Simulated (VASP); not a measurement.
# Rb2AlH4 (P6/mmm) in VASP: single point with PBE

Aim: the single point of Rb2AlH4 with PBE.

Program: VASP 6.6.1. These are calculated values, not measurements. Logs are shortened: lines on timing, memory, paths and dates and some standing lists are left out, and cuts for length are marked.

## 1. The cell of the first run

Symmetry: P6/mmm, No. 191, hexagonal system. Conventional cell: a = 7.053 Å, b = 7.053 Å, c = 6.308 Å, α = 90.00°, β = 90.00°, γ = 120.00°. Within 3.7 Å of Rb (site symmetry -6m2) lie 4 H at 2.78 to 3.53 Å. Within 5.4 Å of Al (site symmetry 6/mmm) lie 12 H at 4.09 Å and 12 Rb at 5.15 Å. Within 1.0 Å of H (site symmetry 3m) lie 1 H at 0.75 Å.

## 2. Single point, PBE

File INCAR:

```
SYSTEM = Rb2AlH4
ALGO = Normal ; EDIFF = 1E-6
ENCUT = 500 ; GGA = PE
GGA_COMPAT = .FALSE. ; ISIF = 2
ISMEAR = 0 ; LASPH = .TRUE.
LCHARG = .FALSE. ; LREAL = .FALSE.
LWAVE = .FALSE. ; NBANDS = 22
NELM = 120 ; PREC = Accurate
SIGMA = 0.1
```

File KPOINTS:

```
k-points
0
G
  6 6 6
  0 0 0
```

File POSCAR:

```
Rb2AlH4
1.0
    7.0532041508      0.0000000000      0.0000000000
   -3.5266020754      6.1082539726      0.0000000000
    0.0000000000      0.0000000000      6.3075183941
Rb Al H
2 1 4
Direct
    0.3333333333      0.6666666667      0.5000000000
    0.6666666667      0.3333333333      0.5000000000
    0.0000000000      0.0000000000      0.0000000000
    0.3333333333      0.6666666667      0.0590857167
    0.6666666667      0.3333333333      0.0590857167
    0.6666666667      0.3333333333      0.9409142833
    0.3333333333      0.6666666667      0.9409142833
```

Potentials or basis: VASP PAW PBE potentials, release 64 (Rb_sv, Al, H).

Run with:

```bash
> cat potpaw_PBE.64/Rb_sv/POTCAR potpaw_PBE.64/Al/POTCAR potpaw_PBE.64/H/POTCAR > POTCAR
> mpirun -np 1 vasp_std > vasp.out
```

OUTCAR:

```text
SYSTEM = Rb2AlH4
   EDIFF = 1E-6
   ENCUT = 500
   GGA = PE
   ISIF = 2
   ISMEAR = 0
   LASPH = .TRUE.
   LREAL = .FALSE.
   NELM = 120
   PREC = Accurate

 ion  position               nearest neighbor table
   1  0.333  0.667  0.500-   4 2.78   7 2.78   2 4.07   2 4.07   2 4.07
   2  0.667  0.333  0.500-   5 2.78   6 2.78   1 4.07   1 4.07   1 4.07
   3  0.000  0.000  0.000-
   4  0.333  0.667  0.059-   7 0.75   1 2.78
   5  0.667  0.333  0.059-   6 0.75   2 2.78
   6  0.667  0.333  0.941-   5 0.75   2 2.78
   7  0.333  0.667  0.941-   4 0.75   1 2.78

  LATTYP: Found a hexagonal cell.
 ALAT       =     7.0532041508
 C/A-ratio  =     0.8942770207

  Lattice vectors:

 A1 = (   7.0532041508,   0.0000000000,   0.0000000000)
 A2 = (  -3.5266020754,   6.1082539726,   0.0000000000)
 A3 = (   0.0000000000,   0.0000000000,   6.3075183941)

Analysis of symmetry for initial positions (statically):
=====================================================================
 Subroutine PRICEL returns:
 Original cell was already a primitive cell.

 Routine SETGRP: Setting up the symmetry group for a
 hexagonal supercell.

 Subroutine GETGRP returns: Found 24 space group operations
 (whereof 24 operations were pure point group operations)
 out of a pool of 24 trial point group operations.

The static configuration has the point symmetry D_6h.

Analysis of symmetry for dynamics (positions and initial velocities):
=====================================================================
 Subroutine PRICEL returns:
 Original cell was already a primitive cell.

 Routine SETGRP: Setting up the symmetry group for a
 hexagonal supercell.

 Subroutine GETGRP returns: Found 24 space group operations
 (whereof 24 operations were pure point group operations)
 out of a pool of 24 trial point group operations.

The dynamic configuration has the point symmetry D_6h.

 Subroutine INISYM returns: Found 24 space group operations
 (whereof 24 operations are pure point group operations),
 and found     1 'primitive' translations

----------------------------------------------------------------------------------------

                                     Primitive cell

  volume of cell :     271.7453

  direct lattice vectors                    reciprocal lattice vectors
     7.053204151  0.000000000  0.000000000     0.141779534  0.081856452  0.000000000
    -3.526602075  6.108253973  0.000000000     0.000000000  0.163712905  0.000000000
     0.000000000  0.000000000  6.307518394     0.000000000  0.000000000  0.158540957

  length of vectors
     7.053204151  7.053204151  6.307518394     0.163712905  0.163712905  0.158540957

  position of ions in fractional coordinates (direct lattice)
     0.333333333  0.666666667  0.500000000
     0.666666667  0.333333333  0.500000000
     0.000000000  0.000000000  0.000000000
     0.333333333  0.666666667  0.059085717
     0.666666667  0.333333333  0.059085717
     0.666666667  0.333333333  0.940914283
     0.333333333  0.666666667  0.940914283

  ion indices of the primitive-cell ions
   primitive index   ion index
                 1           1
                 2           2
                 3           3
                 4           4
                 5           5
                 6           6
                 7           7

----------------------------------------------------------------------------------------

 KPOINTS: k-points

Automatic generation of k-mesh.
 Grid dimensions read from file:
 generate k-points for:    6    6    6

 Generating k-lattice:

  Cartesian coordinates                     Fractional coordinates (reciprocal lattice)
     0.023629922  0.013642742  0.000000000     0.166666667 -0.000000000  0.000000000
     0.000000000  0.027285484  0.000000000     0.000000000  0.166666667  0.000000000
     0.000000000  0.000000000  0.026423493     0.000000000  0.000000000  0.166666667

  Length of vectors
     0.027285484  0.027285484  0.026423493

  Shift w.r.t. Gamma in fractional coordinates (k-lattice)
     0.000000000  0.000000000  0.000000000

 Subroutine IBZKPT returns following result:
 ===========================================

 Found     28 irreducible k-points:

 Following reciprocal coordinates:
            Coordinates               Weight
  0.000000  0.000000  0.000000      1.000000
  0.166667  0.000000  0.000000      6.000000
  0.333333 -0.000000  0.000000      6.000000
  0.500000 -0.000000  0.000000      3.000000
  0.166667  0.166667  0.000000      6.000000
  0.333333  0.166667  0.000000     12.000000
[... 16 lines left out ...]
  0.166667  0.000000  0.500000      6.000000
  0.333333 -0.000000  0.500000      6.000000
 [... further k-points ...]
   k-points           NKPTS =     28   k-points in BZ     NKDIM =     28   number of bands    NBANDS=     22
   number of dos      NEDOS =    301   number of ions     NIONS =      7
   total plane-waves  NPLWV = 139968
   dimension x,y,z NGX =    54 NGY =   54 NGZ =   48
   dimension x,y,z NGXF=   108 NGYF=  108 NGZF=   96
   ions per type =               2   1   4
   NGX,Y,Z   is equivalent  to a cutoff of  12.73, 12.73, 12.65 a.u.
   NGXF,Y,Z  is equivalent  to a cutoff of  25.46, 25.46, 25.30 a.u.
 SYSTEM =  Rb2AlH4
   PREC   = accura    normal or accurate (medium, high low for compatibility)
   ISTART =      0    job   : 0-new  1-cont  2-samecut
   ICHARG =      2    charge: 1-file 2-atom 10-const
   ISPIN  =      1    spin polarized calculation?
   LNONCOLLINEAR =      F non collinear calculations
   LSORBIT =      F    spin-orbit coupling
   LASPH  =      T    aspherical Exc in radial PAW
   ENCUT  =  500.0 eV  36.75 Ry    6.06 a.u.  12.86 12.86 11.50*2*pi/ulx,y,z
   NELM   =    120;   NELMIN=  2; NELMDL= -5     # of ELM steps
   EDIFF  = 0.1E-05   stopping-criterion for ELM
   LREAL  =      F    real-space projection
   EDIFFG = 0.1E-04   stopping-criterion for IOM
   NSW    =      0    number of steps for IOM
   IBRION =     -1    ionic relax: 0-MD 1-quasi-New 2-CG
   NFREE  =      0    steps in history (QN), initial steepest desc. (CG)
   ISIF   =      2    stress and relaxation
   ISYM   =      2    0-nonsym 1-usesym 2-fastsym
   POTIM  = 0.5000    time-step for ionic-motion
   TEBEG  =    0.0;   TEEND  =   0.0 temperature during run
   PSTRESS=    0.0 pullay stress
   NELECT =      25.0000    total number of electrons
   NUPDOWN=      -1.0000    fix difference up-down
   EMIN   =  10.00;   EMAX   =-10.00  energy-range for DOS
   EFERMI =   0.00;   METHOD = LEGACY
   ISMEAR =     0;   SIGMA  =   0.10  broadening in eV -4-tet -1-fermi 0-gaus
   EFERMI_NEDOS =   21; number of points for ismear=-14 and -15
   IALGO  =     38    algorithm
   IMIX   =      4    mixing-type and parameters
     AMIX     =   0.40;   BMIX     =  1.00
     AMIX_MAG =   1.60;   BMIX_MAG =  1.00
  volume/ion in A,a.u.               =      38.82       261.98
  Fermi-wavevector in a.u.,A,eV,Ry     =   0.739039  1.396582  7.431216  0.546179
  Thomas-Fermi vector in A             =   1.833106
   LORBIT       =      0    0 simple, 1 ext, 2 COOP (PROOUT), +10 PAW based schemes
   GGA     = PE    functional components
   LHFCALC =     F    Hartree Fock is set to
   AEXX    =    0.0000 exact exchange contribution
   IVDW    =     0    specifies the selected vdW correction
   LEPSILON=     F    determine dielectric tensor
   LRPA    =     F    only Hartree local field effects (RPA)
 non-spin polarized calculation
 Gauss-broadening in eV      SIGMA  =   0.10
  energy-cutoff  :      500.00
  volume of cell :      271.75
 maximum number of plane-waves:      6927
 NGX is ok and might be reduce to    54

 number of electron      25.0000004 magnetization

 Free energy of the ion-electron system (eV)
  ---------------------------------------------------
  ext. energy  EPLUGINS =         0.00000000
  ---------------------------------------------------
  free energy    TOTEN  =       -15.89100705 eV

  energy without entropy =      -15.84672016  energy(sigma->0) =      -15.86886361

 E-fermi :   0.0589     XC(G=0):  -5.6681

 val. band max:        0.0517400917   @ k =   0.5000  -0.0000   0.1667
 cond. band min:       0.0765041570   @ k =   0.3333   0.1667   0.3333
 fundamental gap:      0.0247640653
 Fermi energy:         0.0589352230

 k-point     1 :       0.0000    0.0000    0.0000
  band No.  band energies     occupation
      1     -29.2297      2.00000
      2     -29.1981      2.00000
      3     -13.4098      2.00000
      4     -13.4098      2.00000
      5     -13.3620      2.00000
      6     -13.3009      2.00000
[... 14 lines left out ...]
     21       3.3994      0.00000
     22       3.3995      0.00000

 k-point     2 :       0.1667    0.0000    0.0000
  band No.  band energies     occupation
      1     -29.2278      2.00000
      2     -29.2000      2.00000
      3     -13.4149      2.00000
      4     -13.3991      2.00000
      5     -13.3584      2.00000
      6     -13.3045      2.00000
[... 14 lines left out ...]
     21       3.0499      0.00000
     22       3.5119      0.00000

 k-point     3 :       0.3333   -0.0000    0.0000
  band No.  band energies     occupation
      1     -29.2230      2.00000
      2     -29.2048      2.00000
      3     -13.4247      2.00000
      4     -13.3732      2.00000
      5     -13.3491      2.00000
      6     -13.3138      2.00000
[... 14 lines left out ...]
     21       3.0167      0.00000
     22       3.7844      0.00000

 k-point     4 :       0.5000   -0.0000    0.0000
  band No.  band energies     occupation
      1     -29.2192      2.00000
      2     -29.2087      2.00000
      3     -13.4292      2.00000
      4     -13.3559      2.00000
      5     -13.3416      2.00000
      6     -13.3213      2.00000
[... 14 lines left out ...]
     21       3.0169      0.00000
     22       3.9423      0.00000

 k-point     5 :       0.1667    0.1667    0.0000
  band No.  band energies     occupation
      1     -29.2244      2.00000
      2     -29.2034      2.00000
      3     -13.4242      2.00000
      4     -13.3776      2.00000
      5     -13.3518      2.00000
      6     -13.3111      2.00000
[... 14 lines left out ...]
     21       3.1553      0.00000
     22       3.6137      0.00000

 k-point     6 :       0.3333    0.1667    0.0000
  band No.  band energies     occupation
      1     -29.2192      2.00000
      2     -29.2087      2.00000
      3     -13.4336      2.00000
      4     -13.3449      2.00000
      5     -13.3417      2.00000
      6     -13.3213      2.00000
[... 14 lines left out ...]
     21       3.2290      0.00000
     22       3.7726      0.00000

 k-point     7 :       0.3333    0.3333    0.0000
  band No.  band energies     occupation
      1     -29.2139      2.00000
      2     -29.2139      2.00000
      3     -13.4395      2.00000
      4     -13.3315      2.00000
      5     -13.3315      2.00000
      6     -13.2979      2.00000
[... 324 lines left out ...]
      6     -13.3445      2.00000
[... 14 lines left out ...]
     21       2.9294      0.00000
     22       3.4279      0.00000

 k-point    21 :       0.3333    0.3333    0.3333
  band No.  band energies     occupation
      1     -29.2138      2.00000
      2     -29.2138      2.00000
      3     -13.4391      2.00000
      4     -13.3587      2.00000
      5     -13.3587      2.00000
      6     -13.2975      2.00000
[... 14 lines left out ...]
     21       3.3642      0.00000
     22       3.3642      0.00000

 k-point    22 :       0.0000    0.0000    0.5000
  band No.  band energies     occupation
      1     -29.2295      2.00000
      2     -29.1980      2.00000
      3     -13.4093      2.00000
      4     -13.4093      2.00000
      5     -13.4005      2.00000
      6     -13.3347      2.00000
[... 14 lines left out ...]
     21       2.4057      0.00000
     22       2.9904      0.00000

 k-point    23 :       0.1667    0.0000    0.5000
  band No.  band energies     occupation
      1     -29.2277      2.00000
      2     -29.1999      2.00000
      3     -13.4144      2.00000
      4     -13.3986      2.00000
      5     -13.3966      2.00000
      6     -13.3386      2.00000
[... 14 lines left out ...]
     21       2.9095      0.00000
     22       2.9774      0.00000

 k-point    24 :       0.3333   -0.0000    0.5000
  band No.  band energies     occupation
      1     -29.2229      2.00000
      2     -29.2047      2.00000
      3     -13.4241      2.00000
      4     -13.3866      2.00000
      5     -13.3727      2.00000
      6     -13.3486      2.00000
[... 14 lines left out ...]
     21       2.9391      0.00000
     22       2.9626      0.00000

 [... further k-points ...]

------------------------ aborting loop because EDIFF is reached ----------------------------------------

  FORCE on cell =-STRESS in cart. coord.  units (eV):
  Direction    XX          YY          ZZ          XY          YZ          ZX
  --------------------------------------------------------------------------------------
  -------------------------------------------------------------------------------------
  Total       -0.0729786     -0.0729786     -0.1040422      0.0000000      0.0000000      0.0000000
  in kB       -0.4302730     -0.4302730     -0.6134200      0.0000000      0.0000000      0.0000000
  external PRESSURE =      -0.4913220 kB  Pullay stress =       0.0000000 kB

 VOLUME and BASIS-vectors are now :
 -----------------------------------------------------------------------------
  energy-cutoff  :      500.00
  volume of cell :      271.75
      direct lattice vectors                 reciprocal lattice vectors
     7.053204151  0.000000000  0.000000000     0.141779534  0.081856452  0.000000000
    -3.526602075  6.108253973  0.000000000     0.000000000  0.163712905  0.000000000
     0.000000000  0.000000000  6.307518394     0.000000000  0.000000000  0.158540957

 POSITION                                       TOTAL-FORCE (eV/Angst)
 -----------------------------------------------------------------------------------
     -0.00000      4.07217      3.15376         0.000000     -0.000000      0.000000
      3.52660      2.03608      3.15376        -0.000000      0.000000      0.000000
      0.00000      0.00000      0.00000        -0.000000      0.000000      0.000000
     -0.00000      4.07217      0.37268         0.000000     -0.000000     -0.010237
      3.52660      2.03608      0.37268        -0.000000      0.000000     -0.010237
      3.52660      2.03608      5.93483        -0.000000      0.000000      0.010237
     -0.00000      4.07217      5.93483         0.000000      0.000000      0.010237
 -----------------------------------------------------------------------------------
    total drift:                               -0.000000      0.000000      0.000000

  FREE ENERGIE OF THE ION-ELECTRON SYSTEM (eV)
  ---------------------------------------------------
  free  energy   TOTEN  =       -15.8910070531 eV

  energy  without entropy=      -15.8467201645  energy(sigma->0) =      -15.86886361
```

Wall time 2.2 min (1 thread of Intel Xeon (Emerald Rapids), shared host); peak memory 0.45 GiB.

Results:

```yaml
Free_energy: -15.8910 eV
Pressure: 0.0 GPa
Largest_force: 0.010 eV/Å
Band_gap_on_the_k_mesh: zero (an odd number of electrons rules out a gap without spin polarisation)
```

Forces on the atoms (eV/Å):
```
Rb   0.000  0.000  0.000
Rb   0.000  0.000  0.000
Al   0.000  0.000  0.000
H    0.000  0.000 -0.010
H    0.000  0.000 -0.010
H    0.000  0.000  0.010
H    0.000  0.000  0.010
```

Caveat: an odd number of electrons without spin polarisation forces a metal; a magnetic or distorted state may lie lower.

The gap in the log of VASP goes by the Fermi energy; the results here count the filled bands.